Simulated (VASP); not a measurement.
# Be2CdTe3 (P3m1) in VASP: a series of runs

Runs on Be2CdTe3. Level: PBE. Tasks: single point, relaxation of cell and atoms.

Everything below comes from runs of VASP 6.6.1. Logs are shortened: lines on timing, memory, paths and dates and some standing lists are left out, and cuts for length are marked.

### 1 The cell of the first run

The structure is trigonal, space group P3m1 (No. 156). Conventional cell: a = 4.204 Å, b = 4.204 Å, c = 10.521 Å, α = 90.00°, β = 90.00°, γ = 120.00°. Be (site symmetry 3m) has 4 Te at 2.43 to 2.54 Å within 3.2 Å. Be (site symmetry 3m) has 4 Te at 2.45 to 2.54 Å within 3.2 Å. Within 3.7 Å of Cd (site symmetry 3m) lie 4 Te at 2.77 to 2.80 Å. Te (site symmetry 3m) has 1 Be at 2.43 Å and 3 Cd at 2.77 Å within 3.2 Å. Within 3.4 Å of Te (site symmetry 3m) lie 3 Be at 2.54 Å and 1 Cd at 2.80 Å. Within 3.2 Å of Te (site symmetry 3m) lie 4 Be at 2.45 to 2.54 Å.

### 2 Single point, PBE

File INCAR:

```
  ALGO = Normal
  EDIFF = 1E-6
  ENCUT = 600
  GGA = PE
  GGA_COMPAT = F
  ISIF = 2
  ISMEAR = 0
  LASPH = T
  LCHARG = F
  LREAL = F
  LWAVE = F
  NBANDS = 26
  NELM = 120
  PREC = Accurate
  SIGMA = 0.1
```

File KPOINTS:

```
k-points
0
Gamma
  6 6 2
```

File POSCAR:

```
Be2CdTe3
1.0
    4.2043318473      0.0000000000      0.0000000000
   -2.1021659237      3.6410581857      0.0000000000
    0.0000000000      0.0000000000     10.5205112195
Be Cd Te
2 1 3
Direct
    0.6666666667      0.3333333333      0.6522202502
    0.3333333333      0.6666666667      0.3480389642
    0.0000000000      0.0000000000      0.0099555771
    0.6666666667      0.3333333333      0.8829575405
    0.0000000000      0.0000000000      0.2762970910
    0.3333333333      0.6666666667      0.5805305770
```

Potentials or basis: VASP PAW PBE potentials, release 64 (Be, Cd, Te).

On the command line:

```bash
$ cat potpaw_PBE.64/Be/POTCAR potpaw_PBE.64/Cd/POTCAR potpaw_PBE.64/Te/POTCAR > POTCAR
$ mpirun -np 1 vasp_std > vasp.out
```

OUTCAR:

```text
EDIFF = 1E-6
   ENCUT = 600
   GGA = PE
   ISIF = 2
   ISMEAR = 0
   LASPH = T
   LREAL = F
   NELM = 120
   PREC = Accurate

 ion  position               nearest neighbor table
   1  0.667  0.333  0.652-   4 2.43   6 2.54   6 2.54   6 2.54
   2  0.333  0.667  0.348-   6 2.45   5 2.54   5 2.54   5 2.54
   3  0.000  0.000  0.010-   4 2.77   4 2.77   4 2.77   5 2.80
   4  0.667  0.333  0.883-   1 2.43   3 2.77   3 2.77   3 2.77
   5  0.000  0.000  0.276-   2 2.54   2 2.54   2 2.54   3 2.80
   6  0.333  0.667  0.581-   2 2.45   1 2.54   1 2.54   1 2.54

  LATTYP: Found a hexagonal cell.
 ALAT       =     4.2043318473
 C/A-ratio  =     2.5023027681

  Lattice vectors:

 A1 = (   4.2043318473,   0.0000000000,   0.0000000000)
 A2 = (  -2.1021659237,   3.6410581857,   0.0000000000)
 A3 = (   0.0000000000,   0.0000000000,  10.5205112195)

Analysis of symmetry for initial positions (statically):
=====================================================================
 Subroutine PRICEL returns:
 Original cell was already a primitive cell.

 Routine SETGRP: Setting up the symmetry group for a
 hexagonal supercell.

 Subroutine GETGRP returns: Found  6 space group operations
 (whereof  6 operations were pure point group operations)
 out of a pool of 24 trial point group operations.

The static configuration has the point symmetry C_3v.

Analysis of symmetry for dynamics (positions and initial velocities):
=====================================================================
 Subroutine PRICEL returns:
 Original cell was already a primitive cell.

 Routine SETGRP: Setting up the symmetry group for a
 hexagonal supercell.

 Subroutine GETGRP returns: Found  6 space group operations
 (whereof  6 operations were pure point group operations)
 out of a pool of 24 trial point group operations.

The dynamic configuration has the point symmetry C_3v.

 Subroutine INISYM returns: Found  6 space group operations
 (whereof  6 operations are pure point group operations),
 and found     1 'primitive' translations

----------------------------------------------------------------------------------------

                                     Primitive cell

  volume of cell :     161.0503

  direct lattice vectors                    reciprocal lattice vectors
     4.204331847  0.000000000  0.000000000     0.237849922  0.137322716  0.000000000
    -2.102165924  3.641058186  0.000000000     0.000000000  0.274645432  0.000000000
     0.000000000  0.000000000 10.520511219     0.000000000  0.000000000  0.095052415

  length of vectors
     4.204331847  4.204331847 10.520511219     0.274645432  0.274645432  0.095052415

  position of ions in fractional coordinates (direct lattice)
     0.666666667  0.333333333  0.652220250
     0.333333333  0.666666667  0.348038964
     0.000000000  0.000000000  0.009955577
     0.666666667  0.333333333  0.882957541
     0.000000000  0.000000000  0.276297091
     0.333333333  0.666666667  0.580530577

  ion indices of the primitive-cell ions
   primitive index   ion index
                 1           1
                 2           2
                 3           3
                 4           4
                 5           5
                 6           6

----------------------------------------------------------------------------------------

 KPOINTS: k-points

Automatic generation of k-mesh.
 Grid dimensions read from file:
 generate k-points for:    6    6    2

 Generating k-lattice:

  Cartesian coordinates                     Fractional coordinates (reciprocal lattice)
     0.039641654  0.022887119  0.000000000     0.166666667  0.000000000  0.000000000
     0.000000000  0.045774239  0.000000000     0.000000000  0.166666667  0.000000000
     0.000000000  0.000000000  0.047526208     0.000000000  0.000000000  0.500000000

  Length of vectors
     0.045774239  0.045774239  0.047526208

  Shift w.r.t. Gamma in fractional coordinates (k-lattice)
     0.000000000  0.000000000  0.000000000

 Subroutine IBZKPT returns following result:
 ===========================================

 Found     14 irreducible k-points:

 Following reciprocal coordinates:
            Coordinates               Weight
  0.000000  0.000000  0.000000      1.000000
  0.166667  0.000000  0.000000      6.000000
  0.333333  0.000000  0.000000      6.000000
  0.500000 -0.000000  0.000000      3.000000
  0.166667  0.166667  0.000000      6.000000
  0.333333  0.166667  0.000000     12.000000
  0.333333  0.333333  0.000000      2.000000
  0.000000  0.000000  0.500000      1.000000
  0.166667  0.000000  0.500000      6.000000
  0.333333  0.000000  0.500000      6.000000
  0.500000 -0.000000  0.500000      3.000000
  0.166667  0.166667  0.500000      6.000000
  0.333333  0.166667  0.500000     12.000000
  0.333333  0.333333  0.500000      2.000000
   k-points           NKPTS =     14   k-points in BZ     NKDIM =     14   number of bands    NBANDS=     26
   number of dos      NEDOS =    301   number of ions     NIONS =      6
   total plane-waves  NPLWV = 108864
   dimension x,y,z NGX =    36 NGY =   36 NGZ =   84
   dimension x,y,z NGXF=    72 NGYF=   72 NGZF=  168
   ions per type =               2   1   3
   NGX,Y,Z   is equivalent  to a cutoff of  14.23, 14.23, 13.27 a.u.
   NGXF,Y,Z  is equivalent  to a cutoff of  28.47, 28.47, 26.55 a.u.
 SYSTEM =  unknown system
   PREC   = accura    normal or accurate (medium, high low for compatibility)
   ISTART =      0    job   : 0-new  1-cont  2-samecut
   ICHARG =      2    charge: 1-file 2-atom 10-const
   ISPIN  =      1    spin polarized calculation?
   LNONCOLLINEAR =      F non collinear calculations
   LSORBIT =      F    spin-orbit coupling
   LASPH  =      T    aspherical Exc in radial PAW
   ENCUT  =  600.0 eV  44.10 Ry    6.64 a.u.   8.40  8.40 21.01*2*pi/ulx,y,z
   NELM   =    120;   NELMIN=  2; NELMDL= -5     # of ELM steps
   EDIFF  = 0.1E-05   stopping-criterion for ELM
   LREAL  =      F    real-space projection
   EDIFFG = 0.1E-04   stopping-criterion for IOM
   NSW    =      0    number of steps for IOM
   IBRION =     -1    ionic relax: 0-MD 1-quasi-New 2-CG
   NFREE  =      0    steps in history (QN), initial steepest desc. (CG)
   ISIF   =      2    stress and relaxation
   ISYM   =      2    0-nonsym 1-usesym 2-fastsym
   POTIM  = 0.5000    time-step for ionic-motion
   TEBEG  =    0.0;   TEEND  =   0.0 temperature during run
   PSTRESS=    0.0 pullay stress
   NELECT =      34.0000    total number of electrons
   NUPDOWN=      -1.0000    fix difference up-down
   EMIN   =  10.00;   EMAX   =-10.00  energy-range for DOS
   EFERMI =   0.00;   METHOD = LEGACY
   ISMEAR =     0;   SIGMA  =   0.10  broadening in eV -4-tet -1-fermi 0-gaus
   EFERMI_NEDOS =   21; number of points for ismear=-14 and -15
   IALGO  =     38    algorithm
   IMIX   =      4    mixing-type and parameters
     AMIX     =   0.40;   BMIX     =  1.00
     AMIX_MAG =   1.60;   BMIX_MAG =  1.00
  volume/ion in A,a.u.               =      26.84       181.14
  Fermi-wavevector in a.u.,A,eV,Ry     =   0.974797  1.842098 12.928641  0.950228
  Thomas-Fermi vector in A             =   2.105285
   LORBIT       =      0    0 simple, 1 ext, 2 COOP (PROOUT), +10 PAW based schemes
   GGA     = PE    functional components
   LHFCALC =     F    Hartree Fock is set to
   AEXX    =    0.0000 exact exchange contribution
   IVDW    =     0    specifies the selected vdW correction
   LEPSILON=     F    determine dielectric tensor
   LRPA    =     F    only Hartree local field effects (RPA)
 non-spin polarized calculation
 Gauss-broadening in eV      SIGMA  =   0.10
  energy-cutoff  :      600.00
  volume of cell :      161.05
 maximum number of plane-waves:      5442
 NGX is ok and might be reduce to    36

 number of electron      34.0000002 magnetization

 Free energy of the ion-electron system (eV)
  ---------------------------------------------------
  ext. energy  EPLUGINS =         0.00000000
  ---------------------------------------------------
  free energy    TOTEN  =       -19.52945559 eV

  energy without entropy =      -19.52945559  energy(sigma->0) =      -19.52945559

 E-fermi :   4.6841     XC(G=0):  -8.8010

 val. band max:        4.2110748908   @ k =   0.0000   0.0000   0.0000
 cond. band min:       5.7135514519   @ k =   0.5000  -0.0000   0.0000
 fundamental gap:      1.5024765610
 Fermi energy:         4.6841361758

 k-point     1 :       0.0000    0.0000    0.0000
  band No.  band energies     occupation
      1      -8.0395      2.00000
      2      -7.4180      2.00000
      3      -7.0687      2.00000
      4      -4.4692      2.00000
      5      -4.4692      2.00000
      6      -4.4037      2.00000
[... 18 lines left out ...]
     25       8.0584      0.00000
     26       9.7490      0.00000

 k-point     2 :       0.1667    0.0000    0.0000
  band No.  band energies     occupation
      1      -7.8638      2.00000
      2      -7.2930      2.00000
      3      -6.9687      2.00000
      4      -4.4486      2.00000
      5      -4.4151      2.00000
      6      -4.3694      2.00000
[... 18 lines left out ...]
     25       8.6909      0.00000
     26       9.0859      0.00000

 k-point     3 :       0.3333    0.0000    0.0000
  band No.  band energies     occupation
      1      -7.4248      2.00000
      2      -7.0315      2.00000
      3      -6.7854      2.00000
      4      -4.4226      2.00000
      5      -4.3705      2.00000
      6      -4.2785      2.00000
[... 18 lines left out ...]
     25       9.5941      0.00000
     26       9.6502      0.00000

 k-point     4 :       0.5000   -0.0000    0.0000
  band No.  band energies     occupation
      1      -7.0795      2.00000
      2      -6.9502      2.00000
      3      -6.7172      2.00000
      4      -4.4173      2.00000
      5      -4.3724      2.00000
      6      -4.2433      2.00000
[... 18 lines left out ...]
     25       9.5970      0.00000
     26      10.1628      0.00000

 k-point     5 :       0.1667    0.1667    0.0000
  band No.  band energies     occupation
      1      -7.5532      2.00000
      2      -7.0948      2.00000
      3      -6.8283      2.00000
      4      -4.4396      2.00000
      5      -4.3338      2.00000
      6      -4.3258      2.00000
[... 18 lines left out ...]
     25       8.9541      0.00000
     26       9.5997      0.00000

 k-point     6 :       0.3333    0.1667    0.0000
  band No.  band energies     occupation
      1      -7.1209      2.00000
      2      -6.9048      2.00000
      3      -6.7296      2.00000
      4      -4.4415      2.00000
      5      -4.3329      2.00000
      6      -4.2575      2.00000
[... 137 lines left out ...]
 k-point    11 :       0.5000   -0.0000    0.5000
  band No.  band energies     occupation
      1      -7.1012      2.00000
      2      -6.8957      2.00000
      3      -6.7515      2.00000
      4      -4.4173      2.00000
      5      -4.3737      2.00000
      6      -4.2445      2.00000
[... 18 lines left out ...]
     25      10.5278      0.00000
     26      10.9652      0.00000

 k-point    12 :       0.1667    0.1667    0.5000
  band No.  band energies     occupation
      1      -7.5020      2.00000
      2      -7.2214      2.00000
      3      -6.7518      2.00000
      4      -4.4385      2.00000
      5      -4.3344      2.00000
      6      -4.3200      2.00000
[... 18 lines left out ...]
     25       9.3637      0.00000
     26       9.8091      0.00000

 k-point    13 :       0.3333    0.1667    0.5000
  band No.  band energies     occupation
      1      -7.1020      2.00000
      2      -6.9401      2.00000
      3      -6.7140      2.00000
      4      -4.4406      2.00000
      5      -4.3335      2.00000
      6      -4.2572      2.00000
[... 18 lines left out ...]
     25       9.5947      0.00000
     26      10.0821      0.00000

 k-point    14 :       0.3333    0.3333    0.5000
  band No.  band energies     occupation
      1      -6.9070      2.00000
      2      -6.8089      2.00000
      3      -6.7860      2.00000
      4      -4.4581      2.00000
      5      -4.2794      2.00000
      6      -4.2608      2.00000
[... 18 lines left out ...]
     25       9.7903      0.00000
     26       9.7987      0.00000

------------------------ aborting loop because EDIFF is reached ----------------------------------------

  FORCE on cell =-STRESS in cart. coord.  units (eV):
  Direction    XX          YY          ZZ          XY          YZ          ZX
  --------------------------------------------------------------------------------------
  -------------------------------------------------------------------------------------
  Total        0.0304970      0.0304970      0.3115471     -0.0000000      0.0000000     -0.0000000
  in kB        0.3033938      0.3033938      3.0993660     -0.0000000      0.0000000     -0.0000000
  external PRESSURE =       1.2353846 kB  Pullay stress =       0.0000000 kB

 VOLUME and BASIS-vectors are now :
 -----------------------------------------------------------------------------
  energy-cutoff  :      600.00
  volume of cell :      161.05
      direct lattice vectors                 reciprocal lattice vectors
     4.204331847  0.000000000  0.000000000     0.237849922  0.137322716  0.000000000
    -2.102165924  3.641058186  0.000000000     0.000000000  0.274645432  0.000000000
     0.000000000  0.000000000 10.520511219     0.000000000  0.000000000  0.095052415

 POSITION                                       TOTAL-FORCE (eV/Angst)
 -----------------------------------------------------------------------------------
      2.10217      1.21369      6.86169         0.000000     -0.000000      0.014215
     -0.00000      2.42737      3.66155         0.000000      0.000000     -0.012733
      0.00000      0.00000      0.10474         0.000000      0.000000     -0.057985
      2.10217      1.21369      9.28916         0.000000     -0.000000     -0.001527
      0.00000      0.00000      2.90679        -0.000000      0.000000      0.064613
     -0.00000      2.42737      6.10748        -0.000000     -0.000000     -0.006583
 -----------------------------------------------------------------------------------
    total drift:                               -0.000000      0.000000      0.000687

  FREE ENERGIE OF THE ION-ELECTRON SYSTEM (eV)
  ---------------------------------------------------
  free  energy   TOTEN  =       -19.5294555895 eV

  energy  without entropy=      -19.5294555895  energy(sigma->0) =      -19.52945559
```

Run time: 2.1 min. Hardware: 1 thread of Intel Xeon (Emerald Rapids), shared host; peak memory 0.35 GiB.

Results:

```
Free energy            : -19.5295 eV
Pressure               : 0.1 GPa
Largest force          : 0.065 eV/Å
Band gap on the k mesh : 1.50 eV (least direct gap 1.57 eV)
```

Forces in eV/Å, atoms in the order of the input:
```
Be   0.000  0.000  0.014
Be   0.000  0.000 -0.013
Cd   0.000  0.000 -0.058
Te   0.000  0.000 -0.002
Te   0.000  0.000  0.065
Te   0.000  0.000 -0.007
```

Caveat: spin-orbit coupling is left out, which moves the levels of the heavy elements.

### 3 Single point, PBE

File INCAR:

```
SYSTEM = Be2CdTe3
ALGO = Normal
EDIFF = 1E-6
ENCUT = 600
GGA = PE
GGA_COMPAT = .FALSE.
ISIF = 2
ISMEAR = 0
LASPH = .TRUE.
LCHARG = .TRUE.
LELF = .TRUE.
LREAL = .FALSE.
LVHAR = .TRUE.
LWAVE = .FALSE.
NBANDS = 26
NELM = 120
PREC = Accurate
SIGMA = 0.2
```

File KPOINTS:

```
k-points
0
G
  5 5 2
  0 0 0
```

POSCAR is that of step 2.

Potentials or basis: VASP PAW PBE potentials, release 64 (Be, Cd, Te).

On the command line:

```bash
$ cat potpaw_PBE.64/Be/POTCAR potpaw_PBE.64/Cd/POTCAR potpaw_PBE.64/Te/POTCAR > POTCAR
$ mpirun -np 1 vasp_std > vasp.out
```

Run time: 44 s. Hardware: 1 thread of Intel Xeon 8481C, shared host; peak memory 0.34 GiB.

It converged, with:

- Free energy: -19.5102 eV
- Pressure: 0.2 GPa
- Largest force: 0.070 eV/Å
- Band gap on the k mesh: 1.56 eV

Forces in eV/Å, atoms in the order of the input:
```
Be   0.000  0.000  0.012
Be   0.000  0.000 -0.015
Cd   0.000  0.000 -0.058
Te   0.000  0.000 -0.004
Te   0.000  0.000  0.070
Te   0.000  0.000 -0.005
```

Stress tensor (GPa, compression positive):
```
0.10 0.00 0.00
0.00 0.10 0.00
0.00 0.00 0.27
```

Levels at points of the mesh, in eV from the valence-band top:
```
           k point  band 13  band 14  band 15  band 16  band 17  band 18  band 19  band 20  band 21  band 22
(0.00, 0.00, 0.00)    -1.25    -1.25    -0.75     0.00     0.00     1.56     1.87     2.29     3.16     3.16
(0.00, 0.00, 0.50)    -1.77    -1.17    -1.17    -0.07    -0.07     1.85     2.17     2.74     3.32     3.32
```

Caveat: spin-orbit coupling is left out, which moves the levels of the heavy elements.

(Part 1 of 2 ends here.)

The gap in the log of VASP goes by the Fermi energy; the results here count the filled bands.